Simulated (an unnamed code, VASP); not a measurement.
## One calculation of CoSi, two programs

```
Co Si
1.0
     2.69702    0.00000    0.00000
     0.00000    2.80710    0.00000
     0.00000    0.00000    2.75206
Co Si
1 1
Direct
  0.00000 0.00000 0.00000
  0.50000 0.50000 0.50000
```

Change from the starting cell: strain -0.0200 x Voigt [1, -1, 0, 0, 0, 0], atoms carried along.

Alike in both runs: task single point; functional PBEsol; k mesh 22 × 22 × 22; occupations gaussian, width 0.15 eV; collinear spin.

|  | VASP | unnamed code |
| --- | --- | --- |
| version | VASP 6.6.1 | unnamed code |
| potentials or method | VASP PAW PBE potentials, release 64 (Co, Si) | scalar-relativistic, plane waves, PAW |
| plane-wave cutoff (eV) | 520 | 420 |
| valence electrons in the cell | 13 | 21 |

```csv
,VASP,unnamed code,unnamed code less VASP
gap on the k mesh at the Fermi level (eV),none,none,-
pressure (GPa),0.3,0.1,-0.13
"traceless stress, the component that is largest in VASP (GPa)",-0.89,-0.97,-0.086
net moment per atom (μB),0.21,0.22,+0.010
size of the moment on the site where the two differ most (μB),0.42,0.45,+0.024
```

VASP's potentials were made for PBE, not for PBEsol. Site moments also hang on the region over which each program counts them. A gap of «none» marks a metal or a gap that the smearing closes. VASP's potentials hold 13 valence electrons a cell and the unnamed code's 21, so a difference there can come from the potentials and not from the codes.

How long it took:

- unnamed code: 113 s of wall time on 1 thread of an Arm Neoverse V2, started by `dft run input.yaml --threads 1 --pin off --max-ram 2560MiB --backend cpu --events-out ev --progress --plain --runs-dir out`.

Each run was timed once on a host shared with other jobs, which can slow it. A time includes anything else that the run computed. The unnamed code was a development build.
